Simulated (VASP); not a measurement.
# CoO (R-3m) in VASP: a series of runs

CoO is run at these levels: LDA; tasks: single point.

All numbers are computed with VASP 6.6.1; they aren't measurements. Logs are shortened: lines on timing, memory, paths and dates and some standing lists are left out, and cuts for length are marked.

## 1. The cell of the first run

It takes space group R-3m (No. 166, trigonal). The conventional cell has a = 3.011 Å, b = 3.011 Å, c = 7.320 Å, α = 90.00°, β = 90.00°, γ = 120.00°. Co (site symmetry -3m) has 6 O at 2.12 Å within 2.8 Å. O (site symmetry -3m) has 6 Co at 2.12 Å within 2.8 Å.

## 2. Single point, LDA, collinear spin, ferromagnetic start

Input file INCAR:

```
SYSTEM = CoO
PREC = Accurate ; ENCUT = 600
EDIFF = 1E-6 ; ISMEAR = 1
SIGMA = 0.1 ; LREAL = .FALSE.
LASPH = .TRUE. ; NELM = 200
ALGO = Normal ; ISIF = 2
LWAVE = .FALSE. ; LCHARG = .TRUE.
ISPIN = 2 ; MAGMOM = 2.5 0
LORBIT = 11 ; LMAXMIX = 4
LELF = .TRUE. ; LVHAR = .TRUE.
NBANDS = 18 ; GGA_COMPAT = .FALSE.
```

Input file KPOINTS:

```
regular mesh
0
G
  9 9 9
  0 0 0
```

Input file POSCAR:

```
CoO
1.0
    1.5054700000      0.8691830000      2.4399270000
   -1.5054700000      0.8691830000      2.4399270000
    0.0000000000     -1.7383660000      2.4399270000
Co O
1 1
Direct
    0.0000000000      0.0000000000      0.0000000000
    0.5000000000      0.5000000000      0.5000000000
```

Potentials or basis: VASP PAW LDA potentials, release 64 (Co, O).

Launch:

```
cat potpaw_LDA.64/Co/POTCAR potpaw_LDA.64/O/POTCAR > POTCAR
mpirun -np 1 vasp_std > vasp.out
```

OUTCAR:

```text
SYSTEM = CoO
   PREC = Accurate
   ENCUT = 600
   EDIFF = 1E-6
   ISMEAR = 1
   LREAL = .FALSE.
   LASPH = .TRUE.
   NELM = 200
   ISIF = 2
   ISPIN = 2
   LORBIT = 11

 ion  position               nearest neighbor table
   1  0.000  0.000  0.000-   2 2.12   2 2.12   2 2.12   2 2.12   2 2.12   2 2.12
   2  0.500  0.500  0.500-   1 2.12   1 2.12   1 2.12   1 2.12   1 2.12   1 2.12

  LATTYP: Found a trigonal (rhomboedric) cell.
 ALAT       =     2.9958576024
 COS(alpha) =     0.4949529099

  Lattice vectors:

 A1 = (   1.5054700000,   0.8691830000,   2.4399270000)
 A2 = (  -1.5054700000,   0.8691830000,   2.4399270000)
 A3 = (   0.0000000000,  -1.7383660000,   2.4399270000)

Analysis of symmetry for initial positions (statically):
=====================================================================
 Subroutine PRICEL returns:
 Original cell was already a primitive cell.

 Routine SETGRP: Setting up the symmetry group for a
 trigonal (rhombohedral) supercell.

 Subroutine GETGRP returns: Found 12 space group operations
 (whereof 12 operations were pure point group operations)
 out of a pool of 12 trial point group operations.

The static configuration has the point symmetry D_3d.

Analysis of symmetry for dynamics (positions and initial velocities):
=====================================================================
 Subroutine PRICEL returns:
 Original cell was already a primitive cell.

 Routine SETGRP: Setting up the symmetry group for a
 trigonal (rhombohedral) supercell.

 Subroutine GETGRP returns: Found 12 space group operations
 (whereof 12 operations were pure point group operations)
 out of a pool of 12 trial point group operations.

The dynamic configuration has the point symmetry D_3d.

Analysis of structural, dynamic, and magnetic symmetry:
=====================================================================
 Subroutine PRICEL returns:
 Original cell was already a primitive cell.

 Routine SETGRP: Setting up the symmetry group for a
 trigonal (rhombohedral) supercell.

 Subroutine GETGRP returns: Found 12 space group operations
 (whereof 12 operations were pure point group operations)
 out of a pool of 12 trial point group operations.

The overall configuration has the point symmetry D_3d.

 Subroutine INISYM returns: Found 12 space group operations
 (whereof 12 operations are pure point group operations),
 and found     1 'primitive' translations

----------------------------------------------------------------------------------------

                                     Primitive cell

  volume of cell :      19.1563

  direct lattice vectors                    reciprocal lattice vectors
     1.505470000  0.869183000  2.439927000     0.332122194  0.191750951  0.136616109
    -1.505470000  0.869183000  2.439927000    -0.332122194  0.191750951  0.136616109
     0.000000000 -1.738366000  2.439927000     0.000000000 -0.383501902  0.136616109

  length of vectors
     2.995857602  2.995857602  2.995857159     0.407108757  0.407108757  0.407108916

  position of ions in fractional coordinates (direct lattice)
     0.000000000  0.000000000  0.000000000
     0.500000000  0.500000000  0.500000000

  ion indices of the primitive-cell ions
   primitive index   ion index
                 1           1
                 2           2

----------------------------------------------------------------------------------------

 KPOINTS: regular mesh

Automatic generation of k-mesh.
 Grid dimensions read from file:
 generate k-points for:    9    9    9

 Generating k-lattice:

  Cartesian coordinates                     Fractional coordinates (reciprocal lattice)
     0.036902466  0.021305661  0.015179568     0.111111111 -0.000000000  0.000000000
    -0.036902466  0.021305661  0.015179568    -0.000000000  0.111111111  0.000000000
     0.000000000 -0.042611322  0.015179568     0.000000000  0.000000000  0.111111111

  Length of vectors
     0.045234306  0.045234306  0.045234324

  Shift w.r.t. Gamma in fractional coordinates (k-lattice)
     0.000000000  0.000000000  0.000000000

 Subroutine IBZKPT returns following result:
 ===========================================

 Found     85 irreducible k-points:

 Following reciprocal coordinates:
            Coordinates               Weight
  0.000000  0.000000  0.000000      1.000000
  0.111111  0.000000  0.000000      6.000000
  0.222222  0.000000  0.000000      6.000000
  0.333333 -0.000000  0.000000      6.000000
  0.444444  0.000000  0.000000      6.000000
  0.111111  0.111111 -0.000000      6.000000
[... 16 lines left out ...]
 -0.333333  0.333333  0.000000      6.000000
  0.444444  0.444444 -0.000000      6.000000
 [... further k-points ...]
   k-points           NKPTS =     85   k-points in BZ     NKDIM =     85   number of bands    NBANDS=     18
   number of dos      NEDOS =    301   number of ions     NIONS =      2
   total plane-waves  NPLWV =  13824
   dimension x,y,z NGX =    24 NGY =   24 NGZ =   24
   dimension x,y,z NGXF=    48 NGYF=   48 NGZF=   48
   ions per type =               1   1
   NGX,Y,Z   is equivalent  to a cutoff of  13.32, 13.32, 13.32 a.u.
   NGXF,Y,Z  is equivalent  to a cutoff of  26.64, 26.64, 26.64 a.u.
 SYSTEM =  CoO
   PREC   = accura    normal or accurate (medium, high low for compatibility)
   ISTART =      0    job   : 0-new  1-cont  2-samecut
   ICHARG =      2    charge: 1-file 2-atom 10-const
   ISPIN  =      2    spin polarized calculation?
   LNONCOLLINEAR =      F non collinear calculations
   LSORBIT =      F    spin-orbit coupling
   LASPH  =      T    aspherical Exc in radial PAW
   ENCUT  =  600.0 eV  44.10 Ry    6.64 a.u.   5.98  5.98  5.98*2*pi/ulx,y,z
   NELM   =    200;   NELMIN=  2; NELMDL= -5     # of ELM steps
   EDIFF  = 0.1E-05   stopping-criterion for ELM
   LREAL  =      F    real-space projection
   EDIFFG = 0.1E-04   stopping-criterion for IOM
   NSW    =      0    number of steps for IOM
   IBRION =     -1    ionic relax: 0-MD 1-quasi-New 2-CG
   NFREE  =      0    steps in history (QN), initial steepest desc. (CG)
   ISIF   =      2    stress and relaxation
   ISYM   =      2    0-nonsym 1-usesym 2-fastsym
   POTIM  = 0.5000    time-step for ionic-motion
   TEBEG  =    0.0;   TEEND  =   0.0 temperature during run
   PSTRESS=    0.0 pullay stress
   NELECT =      15.0000    total number of electrons
   NUPDOWN=      -1.0000    fix difference up-down
   EMIN   =  10.00;   EMAX   =-10.00  energy-range for DOS
   EFERMI =   0.00;   METHOD = LEGACY
   ISMEAR =     1;   SIGMA  =   0.10  broadening in eV -4-tet -1-fermi 0-gaus
   EFERMI_NEDOS =   21; number of points for ismear=-14 and -15
   IALGO  =     38    algorithm
   IMIX   =      4    mixing-type and parameters
     AMIX     =   0.40;   BMIX     =  1.00
     AMIX_MAG =   1.60;   BMIX_MAG =  1.00
  volume/ion in A,a.u.               =       9.58        64.64
  Fermi-wavevector in a.u.,A,eV,Ry     =   1.508927  2.851458 30.978554  2.276859
  Thomas-Fermi vector in A             =   2.619316
   LORBIT       =     11    0 simple, 1 ext, 2 COOP (PROOUT), +10 PAW based schemes
   GGA     = CA    functional components
   LHFCALC =     F    Hartree Fock is set to
   AEXX    =    0.0000 exact exchange contribution
   IVDW    =     0    specifies the selected vdW correction
   LEPSILON=     F    determine dielectric tensor
   LRPA    =     F    only Hartree local field effects (RPA)
 spin polarized calculation
 Methfessel and Paxton  Order N= 1 SIGMA  =   0.10
  energy-cutoff  :      600.00
  volume of cell :       19.16
 maximum number of plane-waves:       649
   NGX = 11   NGY = 11   NGZ = 11

 number of electron      15.0000005 magnetization       2.7276857

 Free energy of the ion-electron system (eV)
  ---------------------------------------------------
  ext. energy  EPLUGINS =         0.00000000
  ---------------------------------------------------
  free energy    TOTEN  =       -14.66972452 eV

  energy without entropy =      -14.67322579  energy(sigma->0) =      -14.67089161

 E-fermi :   7.7684     XC(G=0): -12.9372

 val. band max:        7.7653694788   @ k =  -0.3333   0.1111   0.0000
 cond. band min:       7.7726160149   @ k =   0.4444   0.3333   0.1111
 fundamental gap:      0.0072465361
 Fermi energy:         7.7683808469

 spin component 1

 k-point     1 :       0.0000    0.0000    0.0000
  band No.  band energies     occupation
      1     -12.3944      1.00000
      2       4.4049      1.00000
      3       4.4049      1.00000
      4       4.4538      1.00000
      5       4.7851      1.00000
      6       4.7851      1.00000
[... 10 lines left out ...]
     17      29.2370      0.00000
     18      32.6285      0.00000
[... 463 lines left out ...]
 k-point    24 :       0.4444    0.4444   -0.0000
  band No.  band energies     occupation
      1     -11.1040      1.00000
      2       0.6682      1.00000
      3       3.1694      1.00000
      4       3.2230      1.00000
      5       3.9135      1.00000
      6       5.1824      1.00000
[... 10 lines left out ...]
     17      39.0298      0.00000
     18      39.0697      0.00000

 [... further k-points ...]

 spin component 2

 k-point     1 :       0.0000    0.0000    0.0000
  band No.  band energies     occupation
      1     -11.9149      1.00000
      2       4.9426      1.00000
      3       4.9426      1.00000
      4       4.9942      1.00000
      5       6.6342      1.00000
      6       6.6342      1.00000
[... 10 lines left out ...]
     17      30.0205      0.00000
     18      33.3837      0.00000
[... 463 lines left out ...]
 k-point    24 :       0.4444    0.4444   -0.0000
  band No.  band energies     occupation
      1     -10.5689      1.00000
      2       1.1324      1.00000
      3       3.6901      1.00000
      4       3.7460      1.00000
      5       5.5151      1.00000
      6       7.7542      0.61838
[... 10 lines left out ...]
     17      39.2629      0.00000
     18      39.3028      0.00000

 [... further k-points ...]
[... 5 lines left out ...]
  --------------------------------------------------------------------------------------
  -------------------------------------------------------------------------------------
  Total       -2.3833022     -2.3832994     -2.4155834      0.0000000     -0.0000000      0.0000000
  in kB     -199.3325752   -199.3323414   -202.0324825      0.0000000     -0.0000000      0.0000000
  external PRESSURE =    -200.2324663 kB  Pullay stress =       0.0000000 kB

 VOLUME and BASIS-vectors are now :
 -----------------------------------------------------------------------------
  energy-cutoff  :      600.00
  volume of cell :       19.16
      direct lattice vectors                 reciprocal lattice vectors
     1.505470000  0.869183000  2.439927000     0.332122194  0.191750951  0.136616109
    -1.505470000  0.869183000  2.439927000    -0.332122194  0.191750951  0.136616109
     0.000000000 -1.738366000  2.439927000     0.000000000 -0.383501902  0.136616109

 POSITION                                       TOTAL-FORCE (eV/Angst)
 -----------------------------------------------------------------------------------
      0.00000      0.00000      0.00000        -0.000000     -0.000000     -0.000000
      0.00000      0.00000      3.65989         0.000000      0.000000      0.000000
 -----------------------------------------------------------------------------------
    total drift:                               -0.000000      0.000000     -0.000000

  FREE ENERGIE OF THE ION-ELECTRON SYSTEM (eV)
  ---------------------------------------------------
  free  energy   TOTEN  =       -14.6697245179 eV

  energy  without entropy=      -14.6732257865  energy(sigma->0) =      -14.67089161

 total charge

# of ion       s       p       d       tot
------------------------------------------
    1        0.298   0.364   7.193   7.855
    2        1.543   3.385   0.000   4.928
--------------------------------------------------
tot          1.841   3.748   7.193  12.783

 magnetization (x)

# of ion       s       p       d       tot
------------------------------------------
    1        0.019   0.018   2.346   2.383
    2        0.029   0.258   0.000   0.287
--------------------------------------------------
tot          0.048   0.276   2.346   2.669
```

It took 56 s on 1 thread of Intel Xeon 8481C, shared host; peak memory 0.17 GiB.

Results:

| Item | Value |
| --- | --- |
| Free energy | -14.6697 eV |
| Pressure | -20.0 GPa |
| Net moment | 2.73 μB per cell |
| Site moments | Co +2.38; O +0.29 μB |
| Valence electrons inside the program's atomic spheres | Co 7.86; O 4.93 |

Caveat: the cell stands under tension; a cell with one magnetic atom can't hold antiferromagnetic order, which such compounds often take; semilocal functionals often make such compounds metallic where correlation or magnetic order opens a gap, which also shifts bond lengths. With open d or f shells a metallic result of LDA can be an artefact of self-interaction; +U or a hybrid may open a gap.

## 3. Single point, LDA, collinear spin, ferromagnetic start

Input file INCAR:

```
ALGO     = Normal         # electronic algorithm
EDIFF    = 1E-6           # SCF threshold, eV
ENCUT    = 600            # plane-wave cutoff, eV
GGA_COMPAT= F            
ISIF     = 2              # what is computed and relaxed
ISMEAR   = 1              # smearing method
ISPIN    = 2              # spin polarisation
LASPH    = T              # aspherical terms in the spheres
LCHARG   = F              # write CHGCAR
LMAXMIX  = 4              # l up to which the mixer works
LORBIT   = 11             # projections on sites
LREAL    = F              # projectors in reciprocal space
LWAVE    = F              # write WAVECAR
MAGMOM   = 2.5 0          # initial moments
NBANDS   = 18             # bands
NELM     = 200            # most SCF steps
PREC     = Accurate       # precision mode
SIGMA    = 0.1            # smearing width, eV
```

Input file KPOINTS:

```
k-points
0
Gamma
  9 9 9
```

POSCAR is that of step 2.

Potentials or basis: VASP PAW LDA potentials, release 64 (Co, O).

Launch:

```
cat potpaw_LDA.64/Co/POTCAR potpaw_LDA.64/O/POTCAR > POTCAR
mpirun -np 1 vasp_std > vasp.out
```

Run time: 47 s. Hardware: 1 thread of Intel Xeon 8481C, shared host; peak memory 0.17 GiB.

It converged, with:

| Property | Result |
| --- | --- |
| Free energy | -14.6697 eV |
| Pressure | -20.0 GPa |
| Net moment | 2.73 μB per cell |
| Site moments | Co +2.38; O +0.29 μB |
| Valence electrons inside the program's atomic spheres | Co 7.86; O 4.93 |

Stress tensor (GPa, compression positive):
```
-19.93   0.00   0.00
  0.00 -19.93   0.00
  0.00   0.00 -20.20
```

Levels at points of the mesh, in eV from the Fermi level:
Spin up:
| k point | band 7 | band 8 | band 9 | band 10 | band 11 | band 12 |
| --- | --- | --- | --- | --- | --- | --- |
| (0.00, 0.00, 0.00) | -2.95 | -2.95 | -2.94 | 0.99 | 16.64 | 17.94 |
Spin down:
| k point | band 4 | band 5 | band 6 | band 7 | band 8 | band 9 |
| --- | --- | --- | --- | --- | --- | --- |
| (0.00, 0.00, 0.00) | -2.77 | -1.13 | -1.13 | -1.10 | -0.47 | -0.47 |

Caveat: the cell stands under tension; a cell with one magnetic atom can't hold antiferromagnetic order, which such compounds often take; semilocal functionals often make such compounds metallic where correlation or magnetic order opens a gap, which also shifts bond lengths. With open d or f shells a metallic result of LDA can be an artefact of self-interaction; +U or a hybrid may open a gap.
